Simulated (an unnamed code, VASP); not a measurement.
**One calculation of VSi15, two programs**

```
V Si
1.0
     0.00000    5.43700    5.43700
     5.43700    0.00000    5.43700
     5.43700    5.43700    0.00000
V Si
1 15
Direct
  0.00000 0.00000 0.00000
  0.99897 0.99897 0.50103
  0.99897 0.50103 0.99897
  0.99897 0.50103 0.50103
  0.50103 0.99897 0.99897
  0.50103 0.99897 0.50103
  0.50103 0.50103 0.99897
  0.50000 0.50000 0.50000
  0.13024 0.13024 0.13024
  0.13024 0.13024 0.60929
  0.13024 0.60929 0.13024
  0.12595 0.62468 0.62468
  0.60929 0.13024 0.13024
  0.62468 0.12595 0.62468
  0.62468 0.62468 0.12595
  0.62468 0.62468 0.62468
```

Alike in both runs: task single point; functional PBEsol; k mesh 3 × 3 × 3; occupations gaussian, width 0.05 eV; collinear spin; Hubbard terms V d U = 3.0 eV.

|  | VASP | unnamed code |
| --- | --- | --- |
| version | VASP 6.6.1 | unnamed code |
| potentials or method | VASP PAW PBE potentials, release 64 (V_sv, Si) | scalar-relativistic, plane waves, PAW |
| plane-wave cutoff (eV) | 530 | 420 |
| valence electrons in the cell | 73 | 73 |

VASP gave:

```
pressure (GPa)                                                : 2.0
traceless stress, the component that is largest in VASP (GPa) : 0.00
rms of the force components (eV/Å)                            : 0.009
net moment per atom (μB)                                      : 0.19
size of the moment on the site where the two differ most (μB) : 2.52
```

**Question.** Estimate the unnamed code's values.

**Answer.** Pressure (GPa): 1.7; traceless stress, the component that is largest in VASP (GPa): -0.42; rms of the force components (eV/Å): 0.096; net moment per atom (μB): 0.06; size of the moment on the site where the two differ most (μB): 1.66.

The net moments are unlike, so the other rows may belong to different states. VASP's potentials were made for PBE, not for PBEsol. Site moments also hang on the region over which each program counts them. The programs project onto different local orbitals, so the same U acts differently, and such runs can settle in different states. Atom by atom the forces differ by 0.087 eV/Å (rms over components). The unnamed code's warnings: specified occupation not kept, symmetry narrowed by occupation matrices.

Run times:

- unnamed code: 27 s of wall time on 4 threads of an Intel Xeon Platinum 8175M (Skylake/Cascade Lake), started by `dft run input.yaml --threads 4 --pin off --max-ram 8192MiB --backend cpu --events-out ev --progress --plain --runs-dir out`.

Each time is that of a single run on a host shared with other jobs, which can slow it. A time includes anything else that the run computed. The unnamed code was a development build.
